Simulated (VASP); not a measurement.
# DyMgF (P3m1) in VASP: further runs, part 2 of 2

VASP 6.6.1. Earlier steps stand in the parts before.

## 3. Single point, PBE

This run uses another cell than the first one, of 24.77 Å³/atom.

INCAR

```
  PREC = Accurate
  ENCUT = 600
  EDIFF = 1E-6
  ISMEAR = 0
  SIGMA = 0.2
  LREAL = False
  LASPH = True
  NELM = 200
  ALGO = Normal
  ISIF = 2
  LWAVE = False
  LCHARG = False
  GGA = PE
  NBANDS = 16
  GGA_COMPAT = False
  LMAXMIX = 6
```

KPOINTS

```
regular mesh
0
Gamma
  7 7 3
```

POSCAR

```
DyMgF
1.0
    3.2819206450     -0.0000000031      0.0000000000
   -1.6409603198      2.8422266533      0.0000000000
    0.0000000000      0.0000000000      7.9667870469
Dy Mg F
1 1 1
Direct
    0.6666666667      0.3333333333      0.2171889912
    0.6666666667      0.3333333333      0.6286773208
    0.3333333333      0.6666666667      0.0347569980
```

Potentials or basis: VASP PAW PBE potentials, release 64 (Dy_3, Mg, F), 4f in core.

Run with:

```console
cat potpaw_PBE.64/Dy_3/POTCAR potpaw_PBE.64/Mg/POTCAR potpaw_PBE.64/F/POTCAR > POTCAR
mpirun -np 1 vasp_std > vasp.out
```

OUTCAR:

```text
PREC = Accurate
   ENCUT = 600
   EDIFF = 1E-6
   ISMEAR = 0
   LREAL = False
   LASPH = True
   NELM = 200
   ISIF = 2
   GGA = PE

 ion  position               nearest neighbor table
   1  0.667  0.333  0.217-   3 2.39   3 2.39   3 2.39   2 3.28
   2  0.667  0.333  0.629-   1 3.28
   3  0.333  0.667  0.035-   1 2.39   1 2.39   1 2.39

  LATTYP: Found a hexagonal cell.
 ALAT       =     3.2819206450
 C/A-ratio  =     2.4274770504

  Lattice vectors:
[... 565 lines left out ...]

  FORCE on cell =-STRESS in cart. coord.  units (eV):
  Direction    XX          YY          ZZ          XY          YZ          ZX
  --------------------------------------------------------------------------------------
  -------------------------------------------------------------------------------------
  Total        0.1441208      0.1441208      0.1534067      0.0000000      0.0000000     -0.0000000
  in kB        3.1071869      3.1071869      3.3073867      0.0000000      0.0000000     -0.0000000
  external PRESSURE =       3.1739201 kB  Pullay stress =       0.0000000 kB

 VOLUME and BASIS-vectors are now :
 -----------------------------------------------------------------------------
  energy-cutoff  :      600.00
  volume of cell :       74.31
      direct lattice vectors                 reciprocal lattice vectors
     3.281920645 -0.000000003  0.000000000     0.304699628  0.175918412  0.000000000
    -1.640960320  2.842226653  0.000000000     0.000000000  0.351836825  0.000000000
     0.000000000  0.000000000  7.966787047     0.000000000  0.000000000  0.125521116

 POSITION                                       TOTAL-FORCE (eV/Angst)
 -----------------------------------------------------------------------------------
      1.64096      0.94741      1.73030        -0.000000     -0.000000      0.092237
      1.64096      0.94741      5.00854         0.000000     -0.000000     -0.023827
      0.00000      1.89482      0.27690        -0.000000      0.000000     -0.068410
 -----------------------------------------------------------------------------------
    total drift:                               -0.000000      0.000000      0.001600

  FREE ENERGIE OF THE ION-ELECTRON SYSTEM (eV)
  ---------------------------------------------------
  free  energy   TOTEN  =       -11.6261028753 eV

  energy  without entropy=      -11.5853965071  energy(sigma->0) =      -11.60574969
```

OSZICAR:

```text
N       E                     dE             d eps       ncg     rms          rms(c)
DAV:   1     0.110833465454E+03    0.11083E+03   -0.86835E+03   640   0.108E+03
DAV:   2    -0.258520455577E-02   -0.11084E+03   -0.10248E+03   728   0.284E+02
DAV:   3    -0.127285909725E+02   -0.12726E+02   -0.12332E+02   832   0.760E+01
DAV:   4    -0.130463891535E+02   -0.31780E+00   -0.31772E+00   696   0.150E+01
DAV:   5    -0.130553989498E+02   -0.90098E-02   -0.90093E-02   856   0.219E+00    0.238E+01
DAV:   6    -0.116820717223E+02    0.13733E+01   -0.83132E+00   840   0.127E+01    0.104E+01
DAV:   7    -0.116497556256E+02    0.32316E-01   -0.80581E-01   896   0.398E+00    0.703E+00
DAV:   8    -0.116333792870E+02    0.16376E-01   -0.32499E-01   784   0.230E+00    0.917E-01
DAV:   9    -0.116257981637E+02    0.75811E-02   -0.38037E-02   832   0.951E-01    0.211E-01
DAV:  10    -0.116260456749E+02   -0.24751E-03   -0.24650E-03   720   0.355E-01    0.121E-01
DAV:  11    -0.116260827683E+02   -0.37093E-04   -0.30216E-04   992   0.177E-01    0.402E-02
DAV:  12    -0.116260914233E+02   -0.86551E-05   -0.62967E-05   672   0.581E-02    0.124E-02
DAV:  13    -0.116261025500E+02   -0.11127E-04   -0.20346E-05   704   0.322E-02    0.289E-03
DAV:  14    -0.116261028753E+02   -0.32529E-06   -0.13340E-06   680   0.964E-03
   1 F= -.11626103E+02 E0= -.11605750E+02  d E =-.407064E-01
```

Wall time 15 s (1 thread of AMD EPYC 9R45 (Zen 5), shared host); peak memory 0.2 GiB.

What came out:

```
Free energy            : -11.6261 eV
Pressure               : 0.3 GPa
Largest force          : 0.092 eV/Å
Band gap on the k mesh : zero (bands 9 and 10 overlap by 0.73 eV)
```

Forces on the atoms (eV/Å):
```
Dy   0.000  0.000  0.092
Mg   0.000  0.000 -0.024
F    0.000  0.000 -0.068
```

Caveat: spin-orbit coupling is left out, which moves the levels of the heavy elements; the 4f electrons are frozen in the core, so they carry no moment and show no levels; the run has no spin polarisation.

## 4. Single point, PBE

INCAR

```
SYSTEM = DyMgF
PREC = Accurate ; ENCUT = 600
EDIFF = 1E-6 ; ISMEAR = 0
SIGMA = 0.1 ; LREAL = .FALSE.
LASPH = .TRUE. ; NELM = 200
ALGO = Normal ; ISIF = 2
LWAVE = .FALSE. ; LCHARG = .TRUE.
GGA = PE ; LELF = .TRUE.
LVHAR = .TRUE. ; NBANDS = 16
GGA_COMPAT = .FALSE. ; LMAXMIX = 6
```

KPOINTS

```
regular mesh
0
G
  6 6 4
  0 0 0
```

POSCAR

```
DyMgF
1.0
    3.4073365772      0.0000000000      0.0000000000
   -1.7036682886      2.9508400351      0.0000000000
    0.0000000000      0.0000000000      6.2885256347
Dy Mg F
1 1 1
Direct
    0.0000000000      0.0000000000      0.2801699055
    0.6666666667      0.3333333333      0.8679668952
    0.6666666667      0.3333333333      0.5395113293
```

Potentials or basis: VASP PAW PBE potentials, release 64 (Dy_3, Mg, F), 4f in core.

Run with:

```console
cat potpaw_PBE.64/Dy_3/POTCAR potpaw_PBE.64/Mg/POTCAR potpaw_PBE.64/F/POTCAR > POTCAR
mpirun -np 1 vasp_std > vasp.out
```

OUTCAR:

```text
SYSTEM = DyMgF
   PREC = Accurate
   ENCUT = 600
   EDIFF = 1E-6
   ISMEAR = 0
   LREAL = .FALSE.
   LASPH = .TRUE.
   NELM = 200
   ISIF = 2
   GGA = PE

 ion  position               nearest neighbor table
   1  0.000  0.000  0.280-   3 2.56   3 2.56   3 2.56   2 3.25   2 3.25   2 3.25
   2  0.667  0.333  0.868-   3 2.07   1 3.25   1 3.25   1 3.25
   3  0.667  0.333  0.540-   2 2.07   1 2.56   1 2.56   1 2.56

  LATTYP: Found a hexagonal cell.
 ALAT       =     3.4073365772
 C/A-ratio  =     1.8455839311

  Lattice vectors:

 A1 = (   3.4073365772,   0.0000000000,   0.0000000000)
 A2 = (  -1.7036682886,   2.9508400351,   0.0000000000)
 A3 = (   0.0000000000,   0.0000000000,   6.2885256347)

Analysis of symmetry for initial positions (statically):
=====================================================================
 Subroutine PRICEL returns:
 Original cell was already a primitive cell.

 Routine SETGRP: Setting up the symmetry group for a
 hexagonal supercell.

 Subroutine GETGRP returns: Found  6 space group operations
 (whereof  6 operations were pure point group operations)
 out of a pool of 24 trial point group operations.

The static configuration has the point symmetry C_3v.

Analysis of symmetry for dynamics (positions and initial velocities):
=====================================================================
 Subroutine PRICEL returns:
 Original cell was already a primitive cell.

 Routine SETGRP: Setting up the symmetry group for a
 hexagonal supercell.

 Subroutine GETGRP returns: Found  6 space group operations
 (whereof  6 operations were pure point group operations)
 out of a pool of 24 trial point group operations.

The dynamic configuration has the point symmetry C_3v.

 Subroutine INISYM returns: Found  6 space group operations
 (whereof  6 operations are pure point group operations),
 and found     1 'primitive' translations

----------------------------------------------------------------------------------------

                                     Primitive cell

  volume of cell :      63.2280

  direct lattice vectors                    reciprocal lattice vectors
     3.407336577  0.000000000  0.000000000     0.293484362  0.169443275  0.000000000
    -1.703668289  2.950840035  0.000000000     0.000000000  0.338886550  0.000000000
     0.000000000  0.000000000  6.288525635     0.000000000  0.000000000  0.159019786

  length of vectors
     3.407336577  3.407336577  6.288525635     0.338886550  0.338886550  0.159019786

  position of ions in fractional coordinates (direct lattice)
     0.000000000  0.000000000  0.280169906
     0.666666667  0.333333333  0.867966895
     0.666666667  0.333333333  0.539511329

  ion indices of the primitive-cell ions
   primitive index   ion index
                 1           1
                 2           2
                 3           3

----------------------------------------------------------------------------------------

 KPOINTS: regular mesh

Automatic generation of k-mesh.
 Grid dimensions read from file:
 generate k-points for:    6    6    4

 Generating k-lattice:

  Cartesian coordinates                     Fractional coordinates (reciprocal lattice)
     0.048914060  0.028240546  0.000000000     0.166666667 -0.000000000  0.000000000
     0.000000000  0.056481092  0.000000000     0.000000000  0.166666667  0.000000000
     0.000000000  0.000000000  0.039754946     0.000000000  0.000000000  0.250000000

  Length of vectors
     0.056481092  0.056481092  0.039754946

  Shift w.r.t. Gamma in fractional coordinates (k-lattice)
     0.000000000  0.000000000  0.000000000

 Subroutine IBZKPT returns following result:
 ===========================================

 Found     24 irreducible k-points:

 Following reciprocal coordinates:
            Coordinates               Weight
  0.000000  0.000000  0.000000      1.000000
  0.166667  0.000000  0.000000      6.000000
  0.333333  0.000000  0.000000      6.000000
  0.500000  0.000000  0.000000      3.000000
  0.166667  0.166667  0.000000      6.000000
  0.333333  0.166667  0.000000     12.000000
[... 16 lines left out ...]
  0.333333  0.166667  0.500000     12.000000
  0.333333  0.333333  0.500000      2.000000
   k-points           NKPTS =     24   k-points in BZ     NKDIM =     24   number of bands    NBANDS=     16
   number of dos      NEDOS =    301   number of ions     NIONS =      3
   total plane-waves  NPLWV =  39200
   dimension x,y,z NGX =    28 NGY =   28 NGZ =   50
   dimension x,y,z NGXF=    56 NGYF=   56 NGZF=  100
   ions per type =               1   1   1
   NGX,Y,Z   is equivalent  to a cutoff of  13.66, 13.66, 13.22 a.u.
   NGXF,Y,Z  is equivalent  to a cutoff of  27.32, 27.32, 26.44 a.u.
 SYSTEM =  DyMgF
   PREC   = accura    normal or accurate (medium, high low for compatibility)
   ISTART =      0    job   : 0-new  1-cont  2-samecut
   ICHARG =      2    charge: 1-file 2-atom 10-const
   ISPIN  =      1    spin polarized calculation?
   LNONCOLLINEAR =      F non collinear calculations
   LSORBIT =      F    spin-orbit coupling
   LASPH  =      T    aspherical Exc in radial PAW
   ENCUT  =  600.0 eV  44.10 Ry    6.64 a.u.   6.81  6.81 12.56*2*pi/ulx,y,z
   NELM   =    200;   NELMIN=  2; NELMDL= -5     # of ELM steps
   EDIFF  = 0.1E-05   stopping-criterion for ELM
   LREAL  =      F    real-space projection
   EDIFFG = 0.1E-04   stopping-criterion for IOM
   NSW    =      0    number of steps for IOM
   IBRION =     -1    ionic relax: 0-MD 1-quasi-New 2-CG
   NFREE  =      0    steps in history (QN), initial steepest desc. (CG)
   ISIF   =      2    stress and relaxation
   ISYM   =      2    0-nonsym 1-usesym 2-fastsym
   POTIM  = 0.5000    time-step for ionic-motion
   TEBEG  =    0.0;   TEEND  =   0.0 temperature during run
   PSTRESS=    0.0 pullay stress
   NELECT =      18.0000    total number of electrons
   NUPDOWN=      -1.0000    fix difference up-down
   EMIN   =  10.00;   EMAX   =-10.00  energy-range for DOS
   EFERMI =   0.00;   METHOD = LEGACY
   ISMEAR =     0;   SIGMA  =   0.10  broadening in eV -4-tet -1-fermi 0-gaus
   EFERMI_NEDOS =   21; number of points for ismear=-14 and -15
   IALGO  =     38    algorithm
   IMIX   =      4    mixing-type and parameters
     AMIX     =   0.40;   BMIX     =  1.00
     AMIX_MAG =   1.60;   BMIX_MAG =  1.00
  volume/ion in A,a.u.               =      21.08       142.23
  Fermi-wavevector in a.u.,A,eV,Ry     =   1.076951  2.035142 15.780347  1.159823
  Thomas-Fermi vector in A             =   2.212849
   LORBIT       =      0    0 simple, 1 ext, 2 COOP (PROOUT), +10 PAW based schemes
   GGA     = PE    functional components
   LHFCALC =     F    Hartree Fock is set to
   AEXX    =    0.0000 exact exchange contribution
   IVDW    =     0    specifies the selected vdW correction
   LEPSILON=     F    determine dielectric tensor
   LRPA    =     F    only Hartree local field effects (RPA)
 non-spin polarized calculation
 Gauss-broadening in eV      SIGMA  =   0.10
  energy-cutoff  :      600.00
  volume of cell :       63.23
 maximum number of plane-waves:      2127
 NGX is ok and might be reduce to    28
   NGX = 13   NGY = 13   NGZ = 25

 number of electron      18.0000007 magnetization

 Free energy of the ion-electron system (eV)
  ---------------------------------------------------
  ext. energy  EPLUGINS =         0.00000000
  ---------------------------------------------------
  free energy    TOTEN  =       -12.45184228 eV

  energy without entropy =      -12.44339334  energy(sigma->0) =      -12.44761781

 E-fermi :   3.1468     XC(G=0):  -9.2552

 val. band max:        3.1052291502   @ k =   0.5000   0.0000   0.0000
 cond. band min:       3.1468327332   @ k =   0.5000   0.0000   0.2500
 fundamental gap:      0.0416035830
 Fermi energy:         3.1467648765

 k-point     1 :       0.0000    0.0000    0.0000
  band No.  band energies     occupation
      1     -22.5368      2.00000
      2     -20.2663      2.00000
      3     -19.9543      2.00000
      4     -19.9543      2.00000
      5      -4.6748      2.00000
      6      -3.4394      2.00000
[... 8 lines left out ...]
     15       7.7254      0.00000
     16      12.8732      0.00000
[... 419 lines left out ...]
 k-point    24 :       0.3333    0.3333    0.5000
  band No.  band energies     occupation
      1     -22.4055      2.00000
      2     -20.4769      2.00000
      3     -20.4183      2.00000
      4     -20.2668      2.00000
      5      -4.3138      2.00000
      6      -4.0925      2.00000
[... 8 lines left out ...]
     15       8.7921      0.00000
     16       9.8659      0.00000

------------------------ aborting loop because EDIFF is reached ----------------------------------------

  FORCE on cell =-STRESS in cart. coord.  units (eV):
  Direction    XX          YY          ZZ          XY          YZ          ZX
  --------------------------------------------------------------------------------------
  -------------------------------------------------------------------------------------
  Total        0.1060099      0.1060099     -0.3013174      0.0000000      0.0000000     -0.0000000
  in kB        2.6862559      2.6862559     -7.6352851      0.0000000      0.0000000     -0.0000000
  external PRESSURE =      -0.7542577 kB  Pullay stress =       0.0000000 kB

 VOLUME and BASIS-vectors are now :
 -----------------------------------------------------------------------------
  energy-cutoff  :      600.00
  volume of cell :       63.23
      direct lattice vectors                 reciprocal lattice vectors
     3.407336577  0.000000000  0.000000000     0.293484362  0.169443275  0.000000000
    -1.703668289  2.950840035  0.000000000     0.000000000  0.338886550  0.000000000
     0.000000000  0.000000000  6.288525635     0.000000000  0.000000000  0.159019786

 POSITION                                       TOTAL-FORCE (eV/Angst)
 -----------------------------------------------------------------------------------
      0.00000      0.00000      1.76186        -0.000000     -0.000000      0.043219
      1.70367      0.98361      5.45823        -0.000000     -0.000000     -0.109276
      1.70367      0.98361      3.39273         0.000000      0.000000      0.066057
 -----------------------------------------------------------------------------------
    total drift:                               -0.000001      0.000000      0.000118

  FREE ENERGIE OF THE ION-ELECTRON SYSTEM (eV)
  ---------------------------------------------------
  free  energy   TOTEN  =       -12.4518422835 eV

  energy  without entropy=      -12.4433933439  energy(sigma->0) =      -12.44761781
```

It took 14 s on 1 thread of AMD EPYC 9R45 (Zen 5), shared host; peak memory 0.18 GiB.

What came out:

```yaml
Free_energy: -12.4518 eV
Pressure: -0.1 GPa
Largest_force: 0.109 eV/Å
Band_gap_on_the_k_mesh: zero (bands 9 and 10 overlap by 0.07 eV)
```

Forces in eV/Å, atoms in the order of the input:
```
Dy   0.000  0.000  0.043
Mg   0.000  0.000 -0.109
F    0.000  0.000  0.066
```

Caveat: spin-orbit coupling is left out, which moves the levels of the heavy elements; the 4f electrons are frozen in the core, so they carry no moment and show no levels; the run has no spin polarisation.

## 5. The runs side by side

```csv
cell,k mesh,smearing,gap on the mesh (eV),pressure (GPa),largest force (eV/Å)
"a = 3.407, b = 3.407, c = 6.289 Å, angles 90.0, 90.0, 120.0°, 3 atoms, atomic positions A",6 × 6 × 3,gaussian 0.2 eV,none,-0.1,0.12
"a = 3.282, b = 3.282, c = 7.967 Å, angles 90.0, 90.0, 120.0°, 3 atoms, atomic positions B",7 × 7 × 3,gaussian 0.2 eV,none,0.3,0.09
"a = 3.407, b = 3.407, c = 6.289 Å, angles 90.0, 90.0, 120.0°, 3 atoms, atomic positions A",6 × 6 × 4,gaussian 0.1 eV,none,-0.1,0.11
```

Alike in all rows: task single point; level PBE; potentials or basis VASP PAW PBE potentials, release 64 (Dy_3, Mg, F), 4f in core; no spin polarisation; cutoff (eV) 600.

Caveats: spin-orbit coupling is left out, which moves the levels of the heavy elements; the 4f electrons are frozen in the core, so they carry no moment and show no levels; the run has no spin polarisation.

Absolute energies hang on the potentials; compare differences alone.
